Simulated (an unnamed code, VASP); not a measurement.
## Two plane-wave programs on Ge

```
Ge
1.0
     0.00000    2.81077    2.81077
     2.81077    0.00000    2.81077
     2.81077    2.81077    0.00000
Ge
2
Cartesian
  0.0000 0.0000 0.0000
  1.4054 1.4054 1.4054
```

Alike in both runs: functional LDA; k mesh 12 × 12 × 12; occupations gaussian, width 0.1 eV; no spin polarisation.

The unnamed code relaxed the structure, and its values are those at the end. VASP's run is a single point on that final structure, the one shown.

|  | VASP | unnamed code |
| --- | --- | --- |
| version | VASP 6.6.1 | unnamed code |
| potentials or method | VASP PAW LDA potentials, release 64 (Ge_d), cutoff 500 eV | scalar-relativistic, plane waves, PAW |
| valence electrons in the cell | 28 | 28 |

The unnamed code gave:

| Property | Result |
| --- | --- |
| gap on the k mesh at the Fermi level (eV) | none |
| pressure (GPa) | 0.0 |

Problem. What did VASP give for the same quantities?

Solution. gap on the k mesh at the Fermi level (eV): none; pressure (GPa): 0.2.

LDA's correlation is that of Perdew and Zunger in VASP and of Perdew and Wang (1992) in the unnamed code. A gap of «none» marks a metal or a gap that the smearing closes.

Cost of the runs:

|  | unnamed code | VASP |
| --- | --- | --- |
| wall time | 1.4 s | not given |
| run on | 8 threads | 1 core |
| processor | Intel Xeon 6975P-C (Granite Rapids) | Intel Xeon Platinum 8559C (Emerald Rapids) |
| launch command | `dft run input.yaml --threads 8 --pin off --max-ram 20480MiB --backend cpu --events-out ev --progress --plain --runs-dir out` | `mpirun -np 1 vasp_std > vasp.out` |

Each run was timed once on a shared host, so it is rough. The unnamed code's time covers its whole relaxation, of 5 steps. The unnamed code was a development build.
